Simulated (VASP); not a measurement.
Input of a VASP 6.6.1 run:

The input INCAR:

```
  ALGO = Normal
  EDIFF = 1E-6
  ENCUT = 500
  GGA = PS
  GGA_COMPAT = False
  ISIF = 2
  ISMEAR = 0
  LASPH = True
  LCHARG = False
  LREAL = False
  LWAVE = False
  NBANDS = 22
  NELM = 120
  PREC = Accurate
  SIGMA = 0.15
```

Contents of KPOINTS:

```
k-points
0
Gamma
  21 13 6
```

POSCAR

```
Al
1.0
   -1.6064390039      1.6064390039     -1.6064390039
   -3.2128780077     -3.2128780077      0.0000000000
   -6.4257560155      5.3547966796      6.9612356835
Al
8
Direct
    0.5833333333      0.4895833333      0.0625000000
   -0.6250000000     -0.1562500000      0.9375000000
    0.6666666667      0.4479166667      0.3125000000
    0.1250000000     -0.0312500000      0.1875000000
   -0.2500000000      0.4062500000      0.5625000000
    0.2083333333     -0.0729166667      0.4375000000
   -0.1666666667      0.3645833333      0.8125000000
    0.2916666667     -0.1145833333      0.6875000000
```

Potentials or basis: VASP PAW PBE potentials, release 64 (Al).

Command:

```bash
$ cat potpaw_PBE.64/Al/POTCAR > POTCAR
$ mpirun -np 1 vasp_std > vasp.out
```

What does it give for the pressure?

3.3 GPa.

What does it give for the band gap on the k mesh?

Zero (bands 12 and 13 overlap by 4.25 eV).

Estimate the largest force.

3.910 eV/Å.

Forces on the atoms (eV/Å):
```
Al   0.120  3.758  1.074
Al  -0.120 -3.758 -1.074
Al   0.031 -0.033  0.021
Al  -0.067 -0.067  0.127
Al   0.002  0.022 -0.003
Al  -0.002 -0.022  0.003
Al   0.067  0.067 -0.127
Al  -0.031  0.033 -0.021
```

Caveat: the cell differs from its parent crystal (the part above a cut slid along it); the stress differs along the axes, from -0 to 8 GPa; the PAW data sets were made with another functional, which shifts forces and pressure a little.

The PBEsol single point behind this (8 atoms in its input) took 38 min on one MPI rank of virtual AMD Turin. The host was shared with other jobs, which can slow a run.
